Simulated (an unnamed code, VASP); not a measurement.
**NaI: VASP beside the unnamed code**

POSCAR

```
NaI
1.0
    3.8490152539      0.0000000000      0.0000000000
    0.0000000000      4.0405366932      0.0000000000
    0.0000000000      0.0000000000      4.0405366932
Na I
1 1
Direct
    0.0000000000      0.0000000000      0.0000000000
    0.5000000000      0.5000000000      0.5000000000
```

Contents of INCAR.step1:

```
PREC = Accurate ; ENCUT = 520
ISMEAR = 0 ; SIGMA = 0.01
LREAL = F ; LASPH = T
NELM = 60 ; NBANDS = 14
GGA = PE ; ALGO = Normal
EDIFF = 1E-4 ; LWAVE = T
LCHARG = F
```

INCAR.step2

```
PREC = Accurate ; ENCUT = 520
EDIFF = 1E-6 ; ISMEAR = 0
SIGMA = 0.01 ; LREAL = F
LASPH = T ; NELM = 60
ALGO = Normal ; ISIF = 2
LWAVE = F ; LCHARG = F
METAGGA = R2SCAN ; LMIXTAU = T
NBANDS = 14 ; ISTART = 1
```

Contents of KPOINTS:

```
regular mesh
0
Gamma
  6 6 6
```

Input for the unnamed code:

```yaml
crystal:
  lattice:
    - [3.8490152539, 0.0, 0.0]
    - [0.0, 4.0405366932, 0.0]
    - [0.0, 0.0, 4.0405366932]
  atoms:
    - { symbol: Na, position: [0.0, 0.0, 0.0] }
    - { symbol: I, position: [0.5, 0.5, 0.5] }
kpoints:
  mp_grid: { grid: [6, 6, 6] }
  band_path:
    path:
      - [0.0, 0.0, 0.0]
      - [0.0, 0.5, 0.0]
      - [0.5, 0.5, 0.0]
      - [0.5, 0.5, 0.5]
      - [0.0, 0.5, 0.5]
    npoints: 1
hamiltonian:
  xc: r2scan
scf:
  occupations: { method: fixed }
  n_extra_bands: 4
output:
  forces: true
  stress: true
  eigenvalues: true
  write_density: true
  write_potential: true
  elf: true
  volumetric_format: npy
```

Change from the starting cell: uniaxial_x strain -4.7%.

Alike in both runs: task single point; functional r2SCAN; k mesh 6 × 6 × 6; no spin polarisation.

```csv
,VASP,unnamed code
version,VASP 6.6.1,unnamed code
potentials or method,"VASP PAW PBE potentials, release 64 (Na_pv, I)","plane waves, PAW"
plane-wave cutoff (eV),520,500
occupations,"gaussian, width 0.01 eV",fixed
valence electrons in the cell,14,26
```

The unnamed code gave:

```
gap on the k mesh at the Fermi level (eV)                     : 2.85
pressure (GPa)                                                : 1.0
traceless stress, the component that is largest in VASP (GPa) : 2.02
```

**Question.** Which values does VASP return?

**Answer.** gap on the k mesh at the Fermi level (eV): 2.86; pressure (GPa): 0.9; traceless stress, the component that is largest in VASP (GPa): 2.01.

VASP's potentials were made for PBE, not for r2SCAN. VASP's potentials hold 14 valence electrons a cell and the unnamed code's 26, so a difference there can come from the potentials and not from the codes.

Neither program's run includes spin-orbit coupling.

How long it took:

|  | VASP | unnamed code |
| --- | --- | --- |
| wall time | not given | 4.3 s |
| run on | 1 core | 4 threads |
| processor | Intel Xeon 6975P-C (Granite Rapids) | Arm Neoverse N1 |
| launch command | `mpirun -np 1 vasp_std > vasp.out` | `dft run input.yaml --threads 4 --pin off --max-ram 3686MiB --backend cpu --events-out ev --progress --plain --runs-dir out` |

Each run was timed once on a shared host, so it is rough. A run may also have computed things that aren't shown. The unnamed code was a development build. These times show the scale of the cost.
